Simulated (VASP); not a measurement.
# Rb2ZnGaC6N6 (Fm-3m) in VASP: relaxation of cell and atoms with PBE

Aim: the relaxation of cell and atoms of Rb2ZnGaC6N6 with PBE.

All numbers are computed with VASP 6.6.1; they aren't measurements. Logs are shortened: lines on timing, memory, paths and dates and some standing lists are left out, and cuts for length are marked.

**1. The cell of the first run**

Symmetry: Fm-3m, No. 225, cubic system. Conventional cell: a = 10.824 Å, b = 10.824 Å, c = 10.824 Å, α = 90.00°, β = 90.00°, γ = 90.00°. Within 5.1 Å of Rb (site symmetry -43m) lie 12 C at 3.86 Å and 12 N at 3.89 Å and 4 Zn at 4.69 Å and 4 Ga at 4.69 Å. Within 2.9 Å of Zn (site symmetry m-3m) lie 6 C at 2.21 Å. Ga (site symmetry m-3m) has 6 N at 2.02 Å within 2.7 Å. Within 1.6 Å of C (site symmetry 4mm) lie 1 N at 1.18 Å. Within 1.6 Å of N (site symmetry 4mm) lie 1 C at 1.18 Å.

**2. Relaxation of cell and atoms, PBE**

The input, INCAR:

```
SYSTEM = Rb2ZnGaC6N6
PREC = Accurate
ENCUT = 600
EDIFF = 1E-7
ISMEAR = 0
SIGMA = 0.1
LREAL = Auto
LASPH = .TRUE.
NELM = 80
ALGO = Normal
ISIF = 3
LWAVE = .FALSE.
LCHARG = .FALSE.
GGA = PE
IBRION = 2
NSW = 100
EDIFFG = -0.01
```

The input, KPOINTS:

```
regular mesh
0
G
  6 6 6
  0 0 0
```

The input, POSCAR:

```
Rb2ZnGaC6N6
1.0
    0.0000000000      5.4119326295      5.4119326295
    5.4119326295      0.0000000000      5.4119326295
    5.4119326295      5.4119326295      0.0000000000
Rb Zn Ga C N
2 1 1 6 6
Direct
    0.2500000000      0.2500000000      0.2500000000
    0.7500000000      0.7500000000      0.7500000000
    0.0000000000      0.0000000000      0.0000000000
    0.5000000000      0.5000000000      0.5000000000
    0.7960462506      0.2039537494      0.2039537494
    0.2039537494      0.7960462506      0.2039537494
    0.2039537494      0.2039537494      0.7960462506
    0.2039537494      0.7960462506      0.7960462506
    0.7960462506      0.2039537494      0.7960462506
    0.7960462506      0.7960462506      0.2039537494
    0.6869833860      0.3130166140      0.3130166140
    0.3130166140      0.6869833860      0.3130166140
    0.3130166140      0.3130166140      0.6869833860
    0.3130166140      0.6869833860      0.6869833860
    0.6869833860      0.3130166140      0.6869833860
    0.6869833860      0.6869833860      0.3130166140
```

Potentials or basis: VASP PAW PBE potentials, release 64 (Rb_sv, Zn, Ga_d, C, N).

Run with:

```console
$ cat potpaw_PBE.64/Rb_sv/POTCAR potpaw_PBE.64/Zn/POTCAR potpaw_PBE.64/Ga_d/POTCAR potpaw_PBE.64/C/POTCAR potpaw_PBE.64/N/POTCAR > POTCAR
$ mpirun -np 1 vasp_std > vasp.out
```

OUTCAR:

```text
SYSTEM = Rb2ZnGaC6N6
   PREC = Accurate
   ENCUT = 600
   EDIFF = 1E-7
   ISMEAR = 0
   LREAL = Auto
   LASPH = .TRUE.
   NELM = 80
   ISIF = 3
   GGA = PE
   IBRION = 2
   NSW = 100
   EDIFFG = -0.01

 ion  position               nearest neighbor table
   1  0.250  0.250  0.250-   7 3.86   7 3.86  10 3.86   6 3.86   8 3.86  10 3.86   5 3.86   8 3.86
                             9 3.86   5 3.86   6 3.86   9 3.86   2 5.41   2 5.41   2 5.41   2 5.41
   2  0.750  0.750  0.750-  10 3.86  10 3.86   8 3.86   5 3.86   6 3.86   9 3.86   5 3.86   7 3.86
                             9 3.86   6 3.86   7 3.86   8 3.86   1 5.41   1 5.41   1 5.41   1 5.41
   3  0.000  0.000  0.000-   5 2.21   6 2.21   7 2.21   8 2.21   9 2.21  10 2.21
   4  0.500  0.500  0.500-  11 2.02  12 2.02  13 2.02  14 2.02  15 2.02  16 2.02
   5  0.796  0.204  0.204-  11 1.18   3 2.21   1 3.86   2 3.86   2 3.86   1 3.86
   6  0.204  0.796  0.204-  12 1.18   3 2.21   1 3.86   2 3.86   2 3.86   1 3.86
   7  0.204  0.204  0.796-  13 1.18   3 2.21   1 3.86   1 3.86   2 3.86   2 3.86
   8  0.204  0.796  0.796-  14 1.18   3 2.21   2 3.86   2 3.86   1 3.86   1 3.86
   9  0.796  0.204  0.796-  15 1.18   3 2.21   2 3.86   2 3.86   1 3.86   1 3.86
  10  0.796  0.796  0.204-  16 1.18   3 2.21   2 3.86   2 3.86   1 3.86   1 3.86
  11  0.687  0.313  0.313-   5 1.18   4 2.02
  12  0.313  0.687  0.313-   6 1.18   4 2.02
  13  0.313  0.313  0.687-   7 1.18   4 2.02
  14  0.313  0.687  0.687-   8 1.18   4 2.02
  15  0.687  0.313  0.687-   9 1.18   4 2.02
  16  0.687  0.687  0.313-  10 1.18   4 2.02

  LATTYP: Found a face centered cubic cell.
 ALAT       =    10.8238652590

  Lattice vectors:

 A1 = (   0.0000000000,   5.4119326295,   5.4119326295)
 A2 = (   5.4119326295,   0.0000000000,   5.4119326295)
 A3 = (   5.4119326295,   5.4119326295,   0.0000000000)

Analysis of symmetry for initial positions (statically):
=====================================================================
 Subroutine PRICEL returns:
 Original cell was already a primitive cell.

 Routine SETGRP: Setting up the symmetry group for a
 face centered cubic supercell.

 Subroutine GETGRP returns: Found 48 space group operations
 (whereof 48 operations were pure point group operations)
 out of a pool of 48 trial point group operations.

The static configuration has the point symmetry O_h .

Analysis of symmetry for dynamics (positions and initial velocities):
=====================================================================
 Subroutine PRICEL returns:
 Original cell was already a primitive cell.

 Routine SETGRP: Setting up the symmetry group for a
 face centered cubic supercell.

 Subroutine GETGRP returns: Found 48 space group operations
 (whereof 48 operations were pure point group operations)
 out of a pool of 48 trial point group operations.

The dynamic configuration has the point symmetry O_h .

 Subroutine INISYM returns: Found 48 space group operations
 (whereof 48 operations are pure point group operations),
 and found     1 'primitive' translations

----------------------------------------------------------------------------------------

                                     Primitive cell

  volume of cell :     317.0203

  direct lattice vectors                    reciprocal lattice vectors
     0.000000000  5.411932629  5.411932629    -0.092388438  0.092388438  0.092388438
     5.411932629  0.000000000  5.411932629     0.092388438 -0.092388438  0.092388438
     5.411932629  5.411932629  0.000000000     0.092388438  0.092388438 -0.092388438

  length of vectors
     7.653628523  7.653628523  7.653628523     0.160021468  0.160021468  0.160021468

  position of ions in fractional coordinates (direct lattice)
     0.250000000  0.250000000  0.250000000
     0.750000000  0.750000000  0.750000000
     0.000000000  0.000000000  0.000000000
     0.500000000  0.500000000  0.500000000
     0.796046251  0.203953749  0.203953749
     0.203953749  0.796046251  0.203953749
[... 8 lines left out ...]
     0.686983386  0.313016614  0.686983386
     0.686983386  0.686983386  0.313016614

  ion indices of the primitive-cell ions
   primitive index   ion index
                 1           1
                 2           2
                 3           3
                 4           4
                 5           5
                 6           6
[... 8 lines left out ...]
                15          15
                16          16

----------------------------------------------------------------------------------------

 KPOINTS: regular mesh

Automatic generation of k-mesh.
 Grid dimensions read from file:
 generate k-points for:    6    6    6

 Generating k-lattice:

  Cartesian coordinates                     Fractional coordinates (reciprocal lattice)
    -0.015398073  0.015398073  0.015398073     0.166666667  0.000000000  0.000000000
     0.015398073 -0.015398073  0.015398073     0.000000000  0.166666667  0.000000000
     0.015398073  0.015398073 -0.015398073     0.000000000  0.000000000  0.166666667

  Length of vectors
     0.026670245  0.026670245  0.026670245

  Shift w.r.t. Gamma in fractional coordinates (k-lattice)
     0.000000000  0.000000000  0.000000000

 Subroutine IBZKPT returns following result:
 ===========================================

 Found     16 irreducible k-points:

 Following reciprocal coordinates:
            Coordinates               Weight
  0.000000  0.000000  0.000000      1.000000
  0.166667  0.000000  0.000000      8.000000
  0.333333  0.000000  0.000000      8.000000
  0.500000  0.000000  0.000000      4.000000
  0.166667  0.166667  0.000000      6.000000
  0.333333  0.166667  0.000000     24.000000
[... 8 lines left out ...]
 -0.333333  0.333333  0.166667     24.000000
 -0.333333  0.500000  0.166667     12.000000
   k-points           NKPTS =     16   k-points in BZ     NKDIM =     16   number of bands    NBANDS=     58
   number of dos      NEDOS =    301   number of ions     NIONS =     16
   total plane-waves  NPLWV = 262144
   dimension x,y,z NGX =    64 NGY =   64 NGZ =   64
   dimension x,y,z NGXF=   128 NGYF=  128 NGZF=  128
   ions per type =               2   1   1   6   6
   NGX,Y,Z   is equivalent  to a cutoff of  13.90, 13.90, 13.90 a.u.
   NGXF,Y,Z  is equivalent  to a cutoff of  27.80, 27.80, 27.80 a.u.
 SYSTEM =  Rb2ZnGaC6N6
   PREC   = accura    normal or accurate (medium, high low for compatibility)
   ISTART =      0    job   : 0-new  1-cont  2-samecut
   ICHARG =      2    charge: 1-file 2-atom 10-const
   ISPIN  =      1    spin polarized calculation?
   LNONCOLLINEAR =      F non collinear calculations
   LSORBIT =      F    spin-orbit coupling
   LASPH  =      T    aspherical Exc in radial PAW
   ENCUT  =  600.0 eV  44.10 Ry    6.64 a.u.  15.29 15.29 15.29*2*pi/ulx,y,z
   NELM   =     80;   NELMIN=  2; NELMDL= -5     # of ELM steps
   EDIFF  = 0.1E-06   stopping-criterion for ELM
   LREAL  =      T    real-space projection
   EDIFFG = -.1E-01   stopping-criterion for IOM
   NSW    =    100    number of steps for IOM
   IBRION =      2    ionic relax: 0-MD 1-quasi-New 2-CG
   NFREE  =      1    steps in history (QN), initial steepest desc. (CG)
   ISIF   =      3    stress and relaxation
   ISYM   =      2    0-nonsym 1-usesym 2-fastsym
   POTIM  = 0.5000    time-step for ionic-motion
   TEBEG  =    0.0;   TEEND  =   0.0 temperature during run
   PSTRESS=    0.0 pullay stress
   NELECT =      97.0000    total number of electrons
   NUPDOWN=      -1.0000    fix difference up-down
   EMIN   =  10.00;   EMAX   =-10.00  energy-range for DOS
   EFERMI =   0.00;   METHOD = LEGACY
   ISMEAR =     0;   SIGMA  =   0.10  broadening in eV -4-tet -1-fermi 0-gaus
   EFERMI_NEDOS =   21; number of points for ismear=-14 and -15
   IALGO  =     38    algorithm
   IMIX   =      4    mixing-type and parameters
     AMIX     =   0.40;   BMIX     =  1.00
     AMIX_MAG =   1.60;   BMIX_MAG =  1.00
  volume/ion in A,a.u.               =      19.81       133.71
  Fermi-wavevector in a.u.,A,eV,Ry     =   1.103155  2.084660 16.557610  1.216950
  Thomas-Fermi vector in A             =   2.239608
   LORBIT       =      0    0 simple, 1 ext, 2 COOP (PROOUT), +10 PAW based schemes
   GGA     = PE    functional components
   LHFCALC =     F    Hartree Fock is set to
   AEXX    =    0.0000 exact exchange contribution
   IVDW    =     0    specifies the selected vdW correction
   LEPSILON=     F    determine dielectric tensor
   LRPA    =     F    only Hartree local field effects (RPA)
 conjugate gradient relaxation of ions
 non-spin polarized calculation
 Gauss-broadening in eV      SIGMA  =   0.10
  energy-cutoff  :      600.00
  volume of cell :      317.02
 maximum number of plane-waves:     10657
 NGX is ok and might be reduce to    64

--------------------------------------- Ionic step        1  -------------------------------------------

 number of electron      97.0000005 magnetization

 Free energy of the ion-electron system (eV)
  ---------------------------------------------------
  ext. energy  EPLUGINS =         0.00000000
  ---------------------------------------------------
  free energy    TOTEN  =      -107.51322183 eV

  energy without entropy =     -107.47686383  energy(sigma->0) =     -107.49504283

------------------------ aborting loop because EDIFF is reached ----------------------------------------

  FORCE on cell =-STRESS in cart. coord.  units (eV):
  Direction    XX          YY          ZZ          XY          YZ          ZX
  --------------------------------------------------------------------------------------
  -------------------------------------------------------------------------------------
  Total        0.9572318      0.9572318      0.9572318      0.0000000      0.0000000      0.0000000
  in kB        4.8377181      4.8377181      4.8377181      0.0000000      0.0000000      0.0000000
  external PRESSURE =       4.8377181 kB  Pullay stress =       0.0000000 kB
[... 185 lines left out ...]
  energy  without entropy=     -107.4808848842  energy(sigma->0) =     -107.49883852

--------------------------------------- Ionic step        5  -------------------------------------------

 number of electron      97.0000007 magnetization

 Free energy of the ion-electron system (eV)
  ---------------------------------------------------
  ext. energy  EPLUGINS =         0.00000000
  ---------------------------------------------------
  free energy    TOTEN  =      -107.51699531 eV

  energy without entropy =     -107.48092339  energy(sigma->0) =     -107.49895935

 E-fermi :   3.1368     XC(G=0):  -7.7635

 val. band max:        3.1175564078   @ k =  -0.1667   0.1667   0.0000
 cond. band min:       3.1416427865   @ k =  -0.3333   0.5000   0.1667
 fundamental gap:      0.0240863787
 Fermi energy:         3.1368351674

 k-point     1 :       0.0000    0.0000    0.0000
  band No.  band energies     occupation
      1     -26.8556      2.00000
      2     -26.8542      2.00000
      3     -17.7446      2.00000
      4     -17.4345      2.00000
      5     -17.4345      2.00000
      6     -17.4345      2.00000
[... 1008 lines left out ...]
  FREE ENERGIE OF THE ION-ELECTRON SYSTEM (eV)
  ---------------------------------------------------
  free  energy   TOTEN  =      -107.5169953093 eV

  energy  without entropy=     -107.4809233875  energy(sigma->0) =     -107.49895935

 reached required accuracy - stopping structural energy minimisation
```

Wall time 57 min (1 thread of Intel Xeon 8259CL, shared host); peak memory 0.77 GiB.

Results:

* Free energy: -107.5170 eV
* Relaxed volume: 19.86 Å³/atom
* Relaxed cell: a = 7.659 Å, b = 7.659 Å, c = 7.659 Å, α = 60.00°, β = 60.00°, γ = 60.00°
* Space group after relaxing (to 0.1 Å): Fm-3m (No. 225)
* Energy gained by relaxing: 0.2 meV/atom
* Ionic steps: 5
* Pressure after relaxing: 0.0 GPa
* Largest force after relaxing: 0.004 eV/Å
* Band gap on the k mesh: zero (an odd number of electrons rules out a gap without spin polarisation)

Forces in eV/Å, atoms in the order of the input:
```
Rb   0.000  0.000  0.000
Rb   0.000  0.000  0.000
Zn   0.000  0.000  0.000
Ga   0.000  0.000  0.000
C    0.004  0.000  0.000
C    0.000  0.004  0.000
C    0.000  0.000  0.004
C   -0.004  0.000  0.000
C    0.000 -0.004  0.000
C    0.000  0.000 -0.004
N   -0.001  0.000  0.000
N    0.000 -0.001  0.000
N    0.000  0.000 -0.001
N    0.001  0.000  0.000
N    0.000  0.001  0.000
N    0.000  0.000  0.001
```

Step by step:
```csv
step,energy change (eV),largest force (eV/Å),pressure (GPa),volume (Å³)
1,0.0000,0.3506,0.48,317.02
2,0.3226,3.2338,-3.33,319.77
3,-0.0036,0.0190,0.09,317.27
4,-0.0036,0.0115,0.10,317.27
5,-0.0038,0.0045,0.03,317.74
```

Final structure:
```cif
data_structure
_symmetry_space_group_name_H-M 'P 1'
_symmetry_Int_Tables_number 1
_cell_length_a 7.6594
_cell_length_b 7.6594
_cell_length_c 7.6594
_cell_angle_alpha 60.000
_cell_angle_beta 60.000
_cell_angle_gamma 60.000
_cell_volume 317.74
loop_
_atom_site_label
_atom_site_type_symbol
_atom_site_fract_x
_atom_site_fract_y
_atom_site_fract_z
_atom_site_occupancy
Rb1 Rb 0.25000 0.25000 0.25000 1
Rb2 Rb 0.75000 0.75000 0.75000 1
Zn1 Zn 0.00000 0.00000 0.00000 1
Ga1 Ga 0.50000 0.50000 0.50000 1
C1 C 0.79617 0.20383 0.20383 1
C2 C 0.20383 0.79617 0.20383 1
C3 C 0.20383 0.20383 0.79617 1
C4 C 0.20383 0.79617 0.79617 1
C5 C 0.79617 0.20383 0.79617 1
C6 C 0.79617 0.79617 0.20383 1
N1 N 0.68687 0.31313 0.31313 1
N2 N 0.31313 0.68687 0.31313 1
N3 N 0.31313 0.31313 0.68687 1
N4 N 0.31313 0.68687 0.68687 1
N5 N 0.68687 0.31313 0.68687 1
N6 N 0.68687 0.68687 0.31313 1
```

Caveat: an odd number of electrons without spin polarisation forces a metal; a magnetic or distorted state may lie lower.

The gap in the log of VASP goes by the Fermi energy; the results here count the filled bands.